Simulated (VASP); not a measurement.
# HfS2 in VASP: notebook

The runs below take HfS2 through single point, with PBE+D3(BJ).

Everything below comes from runs of VASP 6.6.1. Logs are shortened: lines on timing, memory, paths and dates and some standing lists are left out, and cuts for length are marked.

### 1 The cell of the first run

The cell holds a slab with vacuum, 6 atoms: a = 3.618 Å, b = 3.618 Å, c = 23.322 Å, α = 90.00°, β = 90.00°, γ = 120.00°.

### 2 Single point, PBE+D3(BJ) (layers slid over each other)

Contents of INCAR:

```
PREC = Accurate
ENCUT = 400
EDIFF = 1E-6
ISMEAR = 0
SIGMA = 0.05
LREAL = F
LASPH = T
NELM = 120
ALGO = Normal
ISIF = 2
LWAVE = F
LCHARG = F
LDIPOL = T
IDIPOL = 3
DIPOL = 0.5 0.5 0.381
GGA = PE
IVDW = 12
NBANDS = 31
GGA_COMPAT = F
NELMDL = -8
```

Contents of KPOINTS:

```
regular mesh
0
Gamma
  9 9 1
```

Contents of POSCAR:

```
HfS2
1.0
    3.6184391131      0.0000000000      0.0000000000
   -1.8092195565      3.1336601940      0.0000000000
    0.0000000000      0.0000000000     23.3221817532
Hf S
2 4
Direct
    0.0000000000      0.0000000000      0.2553597044
    0.3333333333     -0.3333333333      0.5062406442
    0.3333333333      0.6666666667      0.3177700506
    0.6666666667      0.3333333333      0.1929493582
    0.6666666667      0.3333333333      0.5686509904
    1.0000000000      0.0000000000      0.4438302980
```

Potentials or basis: VASP PAW PBE potentials, release 64 (Hf_pv, S).

On the command line:

```console
cat potpaw_PBE.64/Hf_pv/POTCAR potpaw_PBE.64/S/POTCAR > POTCAR
mpirun -np 1 vasp_std > vasp.out
```

OUTCAR:

```text
PREC = Accurate
   ENCUT = 400
   EDIFF = 1E-6
   ISMEAR = 0
   LREAL = F
   LASPH = T
   NELM = 120
   ISIF = 2
   GGA = PE
   IVDW = 12
   NELMDL = -8
 IVDW          = 12

 ion  position               nearest neighbor table
   1  0.000  0.000  0.255-   3 2.55   4 2.55   3 2.55   4 2.55   4 2.55   3 2.55
   2  0.333  0.667  0.506-   6 2.55   5 2.55   5 2.55   6 2.55   6 2.55   5 2.55
   3  0.333  0.667  0.318-   1 2.55   1 2.55   1 2.55
   4  0.667  0.333  0.193-   1 2.55   1 2.55   1 2.55
   5  0.667  0.333  0.569-   2 2.55   2 2.55   2 2.55
   6  0.000  0.000  0.444-   2 2.55   2 2.55   2 2.55

  LATTYP: Found a hexagonal cell.
 ALAT       =     3.6184391131
 C/A-ratio  =     6.4453707867

  Lattice vectors:

 A1 = (   3.6184391131,   0.0000000000,   0.0000000000)
 A2 = (  -1.8092195565,   3.1336601940,   0.0000000000)
 A3 = (   0.0000000000,   0.0000000000,  23.3221817532)

Analysis of symmetry for initial positions (statically):
=====================================================================
 Subroutine PRICEL returns:
 Original cell was already a primitive cell.

 Routine SETGRP: Setting up the symmetry group for a
 hexagonal supercell.

 Subroutine GETGRP returns: Found 12 space group operations
 (whereof  6 operations were pure point group operations)
 out of a pool of 24 trial point group operations.

The static configuration has the point symmetry C_3v.
 The point group associated with its full space group is D_3d.

Analysis of symmetry for dynamics (positions and initial velocities):
=====================================================================
 Subroutine PRICEL returns:
 Original cell was already a primitive cell.

 Routine SETGRP: Setting up the symmetry group for a
 hexagonal supercell.

 Subroutine GETGRP returns: Found 12 space group operations
 (whereof  6 operations were pure point group operations)
 out of a pool of 24 trial point group operations.

The dynamic configuration has the point symmetry C_3v.
 The point group associated with its full space group is D_3d.

 Subroutine INISYM returns: Found 12 space group operations
 (whereof  6 operations are pure point group operations),
 and found     1 'primitive' translations

----------------------------------------------------------------------------------------

                                     Primitive cell

  volume of cell :     264.4493

  direct lattice vectors                    reciprocal lattice vectors
     3.618439113  0.000000000  0.000000000     0.276362257  0.159557823  0.000000000
[... 93 lines left out ...]
   NUPDOWN=      -1.0000    fix difference up-down
   EMIN   =  10.00;   EMAX   =-10.00  energy-range for DOS
   EFERMI =   0.00;   METHOD = LEGACY
   ISMEAR =     0;   SIGMA  =   0.05  broadening in eV -4-tet -1-fermi 0-gaus
   EFERMI_NEDOS =   21; number of points for ismear=-14 and -15
   IALGO  =     38    algorithm
   IMIX   =      4    mixing-type and parameters
     AMIX     =   0.40;   BMIX     =  1.00
     AMIX_MAG =   1.60;   BMIX_MAG =  1.00
  volume/ion in A,a.u.               =      44.07       297.43
  Fermi-wavevector in a.u.,A,eV,Ry     =   0.900420  1.701546 11.030998  0.810755
  Thomas-Fermi vector in A             =   2.023375
   LORBIT       =      0    0 simple, 1 ext, 2 COOP (PROOUT), +10 PAW based schemes
   GGA     = PE    functional components
   LHFCALC =     F    Hartree Fock is set to
   AEXX    =    0.0000 exact exchange contribution
   IVDW    =    12    specifies the selected vdW correction
   LEPSILON=     F    determine dielectric tensor
   LRPA    =     F    only Hartree local field effects (RPA)
 non-spin polarized calculation
 Gauss-broadening in eV      SIGMA  =   0.05
  energy-cutoff  :      400.00
  volume of cell :      264.45
 maximum number of plane-waves:      4828
 NGX is ok and might be reduce to    24
   NGX = 11   NGY = 11   NGZ = 77

 dipolmoment           0.000000      0.000000      0.000047 electrons x Angstroem

 number of electron      44.0000007 magnetization

 dipolmoment           0.000000      0.000000     -0.000013 electrons x Angstroem

 Free energy of the ion-electron system (eV)
  ---------------------------------------------------
  ext. energy  EPLUGINS =         0.00000000
  ---------------------------------------------------
  free energy    TOTEN  =       -45.77493098 eV

  energy without entropy =      -45.77493098  energy(sigma->0) =      -45.77493098

 E-fermi :  -1.1593     XC(G=0):  -5.2777

 val. band max:       -1.4904418847   @ k =   0.0000   0.0000   0.0000
 cond. band min:      -0.4198070600   @ k =   0.4444   0.0000   0.0000
 fundamental gap:      1.0706348247
 Fermi energy:        -1.1593250113

 k-point     1 :       0.0000    0.0000    0.0000
  band No.  band energies     occupation
      1     -32.1713      2.00000
      2     -32.1712      2.00000
      3     -32.0572      2.00000
      4     -32.0572      2.00000
      5     -32.0571      2.00000
      6     -32.0571      2.00000
[... 397 lines left out ...]
     30       4.4370      0.00000
     31       4.4371      0.00000

------------------------ aborting loop because EDIFF is reached ----------------------------------------

 vacuum level on the upper side and lower side of the slab       (xc-potential included)        -0.211        -0.214

 Edisp (eV)   -1.67139

 E8    (eV) :    -0.7426

  FORCE on cell =-STRESS in cart. coord.  units (eV):
  Direction    XX          YY          ZZ          XY          YZ          ZX
  --------------------------------------------------------------------------------------
  -------------------------------------------------------------------------------------
  Total      -0.74382    -0.74382    -0.47780    -0.00000    -0.00000     0.00000
  in kB      -4.50648    -4.50648    -2.89478    -0.00000    -0.00000     0.00000
  external pressure =       -3.97 kB  Pullay stress =        0.00 kB

 VOLUME and BASIS-vectors are now :
 -----------------------------------------------------------------------------
  energy-cutoff  :      400.00
  volume of cell :      264.45
      direct lattice vectors                 reciprocal lattice vectors
     3.618439113  0.000000000  0.000000000     0.276362257  0.159557823  0.000000000
    -1.809219556  3.133660194  0.000000000     0.000000000  0.319115647  0.000000000
     0.000000000  0.000000000 23.322181753     0.000000000  0.000000000  0.042877635

 POSITION                                       TOTAL-FORCE (eV/Angst)
 -----------------------------------------------------------------------------------
      0.00000      0.00000      5.95555        -0.000000     -0.000000      0.023114
     -0.00000      2.08911     11.80664         0.000000      0.000000     -0.023114
     -0.00000      2.08911      7.41109        -0.000000      0.000000     -0.147801
      1.80922      1.04455      4.50000         0.000000     -0.000000      0.080949
      1.80922      1.04455     13.26218        -0.000000      0.000000     -0.080949
      0.00000      0.00000     10.35109         0.000000      0.000000      0.147801
 -----------------------------------------------------------------------------------
    total drift:                               -0.000000     -0.000000     -0.000439

  FREE ENERGIE OF THE ION-ELECTRON SYSTEM (eV)
  ---------------------------------------------------
  free  energy   TOTEN  =       -47.4463248370 eV

  energy  without entropy=      -47.4463248370  energy(sigma->0) =      -47.44632484

 vacuum level on the upper side and lower side of the slab         4.677         4.674
```

OSZICAR:

```text
N       E                     dE             d eps       ncg     rms          rms(c)
DAV:   1     0.223841925574E+03    0.22384E+03   -0.18089E+04   896   0.946E+02
DAV:   2    -0.264595245443E+02   -0.25030E+03   -0.24327E+03   953   0.229E+02
DAV:   3    -0.487629149039E+02   -0.22303E+02   -0.22084E+02   921   0.625E+01
[... 17 lines left out ...]
DAV:  21    -0.457748672123E+02   -0.45184E-04   -0.20252E-06   763   0.488E-03    0.617E-03
DAV:  22    -0.457748999861E+02   -0.32774E-04   -0.10956E-06   715   0.339E-03    0.359E-03
DAV:  23    -0.457749200535E+02   -0.20067E-04   -0.97555E-07   737   0.266E-03    0.340E-03
DAV:  24    -0.457749306422E+02   -0.10589E-04   -0.70212E-07   714   0.209E-03    0.105E-03
DAV:  25    -0.457749309785E+02   -0.33624E-06   -0.45376E-08   603   0.798E-04
   1 F= -.47446325E+02 E0= -.47446325E+02  d E =-.626308E-22
```

stdout:

```text
POSCAR found type information on POSCAR HfS
 POSCAR found :  2 types and       6 ions
 scaLAPACK will be used
 LDA part: xc-table for (Slater+PW92), standard interpolation
 POSCAR, INCAR and KPOINTS ok, starting setup
 FFT: planning ... GRIDC
 FFT: planning ... GRID_SOFT
 FFT: planning ... GRID
 WAVECAR not read
 entering main loop
```

Wall time 2.7 min (1 thread of Intel Xeon 8481C, shared host); peak memory 0.3 GiB.

What came out:

```
Free energy                : -47.4463 eV
Largest force              : 0.148 eV/Å
Band gap on the k mesh     : 1.07 eV (least direct gap 2.01 eV)
Dispersion energy per atom : -0.279 eV
```

Forces on the atoms (eV/Å):
```
Hf   0.000  0.000  0.023
Hf   0.000  0.000 -0.023
S    0.000  0.000 -0.148
S    0.000  0.000  0.081
S    0.000  0.000 -0.081
S    0.000  0.000  0.148
```

Levels at points of the mesh, in eV from the valence-band top:
```
           k point  band 20  band 21  band 22  band 23  band 24  band 25
(0.00, 0.00, 0.00)    -0.09     0.00     0.00     2.04     2.04     2.06
```

Caveat: the cell differs from its parent crystal (layers slid over each other); spin-orbit coupling is left out, which moves the levels of the heavy elements.

### 3 Single point, PBE+D3(BJ) (layers slid over each other)

Contents of INCAR:

```
  ALGO = Normal
  DIPOL = 0.5 0.5 0.392
  EDIFF = 1E-6
  ENCUT = 400
  GGA = PE
  GGA_COMPAT = False
  IDIPOL = 3
  ISIF = 2
  ISMEAR = 0
  IVDW = 12
  LASPH = True
  LCHARG = False
  LDIPOL = True
  LREAL = False
  LWAVE = False
  NBANDS = 31
  NELM = 120
  NELMDL = -8
  PREC = Accurate
  SIGMA = 0.05
```

Contents of KPOINTS:

```
k-points
0
Gamma
  9 9 1
```

Contents of POSCAR:

```
HfS2
1.0
    3.6184391131      0.0000000000      0.0000000000
   -1.8092195565      3.1336601940      0.0000000000
    0.0000000000      0.0000000000     23.3221817532
Hf S
2 4
Direct
    0.0000000000      0.0000000000      0.2553597044
    0.3333333333     -0.3333333333      0.5285370145
    0.3333333333      0.6666666667      0.3177700506
    0.6666666667      0.3333333333      0.1929493582
    0.6666666667      0.3333333333      0.5909473607
    1.0000000000      0.0000000000      0.4661266682
```

Potentials or basis: VASP PAW PBE potentials, release 64 (Hf_pv, S).

On the command line:

```console
cat potpaw_PBE.64/Hf_pv/POTCAR potpaw_PBE.64/S/POTCAR > POTCAR
mpirun -np 1 vasp_std > vasp.out
```

OUTCAR:

```text
EDIFF = 1E-6
   ENCUT = 400
   GGA = PE
   ISIF = 2
   ISMEAR = 0
   IVDW = 12
   LASPH = True
   LREAL = False
   NELM = 120
   NELMDL = -8
   PREC = Accurate
 IVDW          = 12

 ion  position               nearest neighbor table
   1  0.000  0.000  0.255-   3 2.55   4 2.55   3 2.55   4 2.55   4 2.55   3 2.55
   2  0.333  0.667  0.529-   5 2.55   5 2.55   5 2.55   6 2.55   6 2.55   6 2.55
   3  0.333  0.667  0.318-   1 2.55   1 2.55   1 2.55
   4  0.667  0.333  0.193-   1 2.55   1 2.55   1 2.55
   5  0.667  0.333  0.591-   2 2.55   2 2.55   2 2.55
   6  0.000  0.000  0.466-   2 2.55   2 2.55   2 2.55

  LATTYP: Found a hexagonal cell.
 ALAT       =     3.6184391131
 C/A-ratio  =     6.4453707867

  Lattice vectors:

 A1 = (   3.6184391131,   0.0000000000,   0.0000000000)
 A2 = (  -1.8092195565,   3.1336601940,   0.0000000000)
 A3 = (   0.0000000000,   0.0000000000,  23.3221817532)

Analysis of symmetry for initial positions (statically):
=====================================================================
 Subroutine PRICEL returns:
 Original cell was already a primitive cell.

 Routine SETGRP: Setting up the symmetry group for a
 hexagonal supercell.

 Subroutine GETGRP returns: Found 12 space group operations
 (whereof  6 operations were pure point group operations)
 out of a pool of 24 trial point group operations.

The static configuration has the point symmetry C_3v.
 The point group associated with its full space group is D_3d.

Analysis of symmetry for dynamics (positions and initial velocities):
=====================================================================
 Subroutine PRICEL returns:
 Original cell was already a primitive cell.

 Routine SETGRP: Setting up the symmetry group for a
 hexagonal supercell.

 Subroutine GETGRP returns: Found 12 space group operations
 (whereof  6 operations were pure point group operations)
 out of a pool of 24 trial point group operations.

The dynamic configuration has the point symmetry C_3v.
 The point group associated with its full space group is D_3d.

 Subroutine INISYM returns: Found 12 space group operations
 (whereof  6 operations are pure point group operations),
[... 122 lines left out ...]
 non-spin polarized calculation
 Gauss-broadening in eV      SIGMA  =   0.05
  energy-cutoff  :      400.00
  volume of cell :      264.45
 maximum number of plane-waves:      4828
 NGX is ok and might be reduce to    24
   NGX = 11   NGY = 11   NGZ = 77

 dipolmoment           0.000000      0.000000      0.000033 electrons x Angstroem

 number of electron      44.0000007 magnetization

 dipolmoment           0.000000      0.000000     -0.000003 electrons x Angstroem

 Free energy of the ion-electron system (eV)
  ---------------------------------------------------
  ext. energy  EPLUGINS =         0.00000000
  ---------------------------------------------------
  free energy    TOTEN  =       -45.83423199 eV

  energy without entropy =      -45.83423199  energy(sigma->0) =      -45.83423199

 E-fermi :  -1.2774     XC(G=0):  -5.3483

 val. band max:       -1.5098363070   @ k =   0.0000   0.0000   0.0000
 cond. band min:      -0.3434288813   @ k =   0.4444   0.0000   0.0000
 fundamental gap:      1.1664074257
 Fermi energy:        -1.2773617509

 k-point     1 :       0.0000    0.0000    0.0000
  band No.  band energies     occupation
      1     -32.1749      2.00000
      2     -32.1749      2.00000
      3     -32.0626      2.00000
      4     -32.0626      2.00000
      5     -32.0626      2.00000
      6     -32.0626      2.00000
[... 397 lines left out ...]
     30       4.4364      0.00000
     31       4.4364      0.00000

------------------------ aborting loop because EDIFF is reached ----------------------------------------

 vacuum level on the upper side and lower side of the slab       (xc-potential included)        -0.158        -0.159

 Edisp (eV)   -1.58560

 E8    (eV) :    -0.7032

  FORCE on cell =-STRESS in cart. coord.  units (eV):
  Direction    XX          YY          ZZ          XY          YZ          ZX
  --------------------------------------------------------------------------------------
  -------------------------------------------------------------------------------------
  Total      -0.72713    -0.72713    -0.98265    -0.00000     0.00000    -0.00000
  in kB      -4.40535    -4.40535    -5.95343    -0.00000     0.00000    -0.00000
  external pressure =       -4.92 kB  Pullay stress =        0.00 kB

 VOLUME and BASIS-vectors are now :
 -----------------------------------------------------------------------------
  energy-cutoff  :      400.00
  volume of cell :      264.45
      direct lattice vectors                 reciprocal lattice vectors
     3.618439113  0.000000000  0.000000000     0.276362257  0.159557823  0.000000000
    -1.809219556  3.133660194  0.000000000     0.000000000  0.319115647  0.000000000
     0.000000000  0.000000000 23.322181753     0.000000000  0.000000000  0.042877635

 POSITION                                       TOTAL-FORCE (eV/Angst)
 -----------------------------------------------------------------------------------
      0.00000      0.00000      5.95555         0.000000     -0.000000      0.043425
     -0.00000      2.08911     12.32664        -0.000000      0.000000     -0.043425
     -0.00000      2.08911      7.41109         0.000000      0.000000     -0.017159
      1.80922      1.04455      4.50000        -0.000000      0.000000      0.074904
      1.80922      1.04455     13.78218         0.000000      0.000000     -0.074904
      0.00000      0.00000     10.87109        -0.000000      0.000000      0.017159
 -----------------------------------------------------------------------------------
    total drift:                               -0.000000      0.000000     -0.000093

  FREE ENERGIE OF THE ION-ELECTRON SYSTEM (eV)
  ---------------------------------------------------
  free  energy   TOTEN  =       -47.4198336968 eV

  energy  without entropy=      -47.4198336968  energy(sigma->0) =      -47.41983370

 vacuum level on the upper side and lower side of the slab         4.728         4.728
```

OSZICAR:

```text
N       E                     dE             d eps       ncg     rms          rms(c)
DAV:   1     0.222891473099E+03    0.22289E+03   -0.18079E+04   888   0.946E+02
DAV:   2    -0.269576082207E+02   -0.24985E+03   -0.24304E+03   961   0.230E+02
DAV:   3    -0.488838249372E+02   -0.21926E+02   -0.21705E+02   928   0.620E+01
[... 18 lines left out ...]
DAV:  22    -0.458341970515E+02   -0.22637E-04   -0.61898E-07   688   0.234E-03    0.398E-03
DAV:  23    -0.458342186405E+02   -0.21589E-04   -0.10978E-06   738   0.244E-03    0.230E-03
DAV:  24    -0.458342298400E+02   -0.11200E-04   -0.74326E-07   705   0.179E-03    0.116E-03
DAV:  25    -0.458342314647E+02   -0.16247E-05   -0.69378E-08   624   0.741E-04    0.187E-03
DAV:  26    -0.458342319879E+02   -0.52313E-06   -0.33571E-08   617   0.451E-04
   1 F= -.47419834E+02 E0= -.47419834E+02  d E =-.285782E-12
```

stdout:

```text
POSCAR found type information on POSCAR HfS
 POSCAR found :  2 types and       6 ions
 scaLAPACK will be used
 LDA part: xc-table for (Slater+PW92), standard interpolation
 POSCAR, INCAR and KPOINTS ok, starting setup
 FFT: planning ... GRIDC
 FFT: planning ... GRID_SOFT
 FFT: planning ... GRID
 WAVECAR not read
 entering main loop
```

It used 160 s of CPU time on 1 thread of Intel Xeon 8481C, on a shared host.

What came out:

```yaml
Free_energy: -47.4198 eV
Largest_force: 0.075 eV/Å
Band_gap_on_the_k_mesh: 1.17 eV (least direct gap 2.06 eV)
Dispersion_energy_per_atom: -0.264 eV
```

Forces on the atoms (eV/Å):
```
Hf   0.000  0.000  0.043
Hf   0.000  0.000 -0.043
S    0.000  0.000 -0.017
S    0.000  0.000  0.075
S    0.000  0.000 -0.075
S    0.000  0.000  0.017
```

Levels at points of the mesh, in eV from the valence-band top:
```tsv
k point	band 18	band 19	band 20	band 21	band 22	band 23	band 24	band 25	band 26	band 27
(0.00, 0.00, 0.00)	-0.62	-0.03	-0.03	0.00	0.00	2.06	2.06	2.07	2.07	2.72
```

Caveat: the cell differs from its parent crystal (layers slid over each other); spin-orbit coupling is left out, which moves the levels of the heavy elements.
